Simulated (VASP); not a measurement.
VO2:

```
CELL_PARAMETERS angstrom
4.50720 0.00000 0.00000
0.00000 4.50720 0.00000
0.00000 0.00000 3.04445
ATOMIC_POSITIONS crystal
V 0.00000 0.00000 0.00000
V 0.50000 0.50000 0.50000
O 0.29964 0.29964 0.00000
O 0.70036 0.70036 0.00000
O 0.79964 0.20036 0.50000
O 0.20036 0.79964 0.50000
```

| Quantity | Value |
| --- | --- |
| Program | VASP 6.6.1 |
| Task | relaxation of cell and atoms |
| Functional | r2SCAN |
| Potentials or basis | VASP PAW PBE potentials, release 64 (V_sv, O) |
| Cutoff | 660 eV |
| k mesh | 4 × 4 × 6 |
| Occupations | gaussian, width 0.1 eV |
| Spin | collinear spin, ferromagnetic start |
| Starting moments | [0.96, 0.96, 0.0, 0.0, 0.0, 0.0] μB |

At the start: pressure -11.0 GPa; volume 10.31 Å³/atom.

Problem. How do energy, volume and symmetry change on relaxing?

Solution. Over 7 steps the energy falls by 56.0 meV/atom and the volume is 9.76 Å³/atom (-5.3 %); space group P4_2/mnm (No. 136, to 0.1 Å) before and after; moment 2.00 μB per cell.

The path:
| step | energy change (eV) | largest force (eV/Å) | pressure (GPa) | volume (Å³) |
| --- | --- | --- | --- | --- |
| 1 | 0.0000 | 0.1368 | -11.01 | 61.85 |
| 2 | -0.1996 | 0.1621 | 14.40 | 55.67 |
| 3 | -0.2660 | 0.0830 | 3.93 | 57.50 |
| 4 | -0.3323 | 0.1261 | 2.04 | 58.17 |
| 5 | -0.3328 | 0.1099 | 2.14 | 58.12 |
| 6 | -0.3307 | 0.0797 | -2.78 | 59.13 |
| 7 | -0.3363 | 0.0237 | -0.06 | 58.56 |

Final structure:
```xyz
6
Lattice="4.5414 0.0000 0.0000 0.0000 4.5414 0.0000 0.0000 0.0000 2.8393" Properties=species:S:1:pos:R:3 pbc="T T T"
V     0.0000    0.0000    0.0000
V     2.2707    2.2707    1.4196
O     1.3659    1.3659    0.0000
O     3.1756    3.1756    0.0000
O     3.6366    0.9048    1.4196
O     0.9048    3.6366    1.4196
```

Caveat: the PAW data sets were made with another functional, which shifts forces and pressure a little.

The r2SCAN cell relaxation behind this (6 atoms in its input) took 39 min of wall time on 4 MPI ranks of Intel Xeon Platinum 8259CL (Skylake/Cascade Lake). The command was `mpirun -np 4 vasp_std > vasp.out`. The host was shared with other jobs.
